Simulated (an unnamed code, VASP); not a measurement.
## One calculation of ZnO, two programs

```
Zn O
1.0
     3.18307    0.00000    0.00000
    -1.59153    2.75662    0.00000
     0.00000    0.00000    5.09757
Zn O
2 2
Direct
  0.33333 0.66667 0.00048
  0.66667 0.33333 0.50048
  0.33333 0.66667 0.38162
  0.66667 0.33333 0.88162
```

Change from the starting cell: volume scaled by 0.94, ions relaxed.

Alike in both runs: functional PBE; k mesh 11 × 11 × 6; occupations fermi-dirac, width 0.02 eV; no spin polarisation.

The unnamed code relaxed the structure, and its values are those at the end. VASP's run is a single point on that final structure, the one shown.

|  | VASP | unnamed code |
| --- | --- | --- |
| version | VASP 6.6.1 | unnamed code |
| potentials or method | VASP PAW PBE potentials, release 64 (Zn, O) | plane-wave PAW, scalar-relativistic |
| plane-wave cutoff (eV) | 600 | 420 |
| valence electrons in the cell | 36 | 36 |

|  | VASP | unnamed code | unnamed code less VASP |
| --- | --- | --- | --- |
| gap on the k mesh at the Fermi level (eV) | 0.88 | 0.89 | +0.012 |
| pressure (GPa) | 16.8 | 15.6 | -1.23 |
| rms of the force components (eV/Å) | 0.004 | 0.004 | -0.0004 |

The unnamed code's warnings: stress scf threshold loose.

How long it took:

|  | unnamed code | VASP |
| --- | --- | --- |
| wall time | 3.5 s | not given |
| run on | 1 thread | 1 core |
| processor | AMD EPYC 9R45 (Zen 5) | AMD EPYC 7R43 (Zen 3) |
| launch command | `dft run input.yaml --threads 1 --pin off --max-ram 3072MiB --backend cpu --events-out ev --progress --plain --runs-dir out` | `mpirun -np 1 vasp_std > vasp.out` |

Each time is that of a single run on a host shared with other jobs, which can slow it. The unnamed code's time covers its whole relaxation, of 2 steps. The unnamed code was a development build.
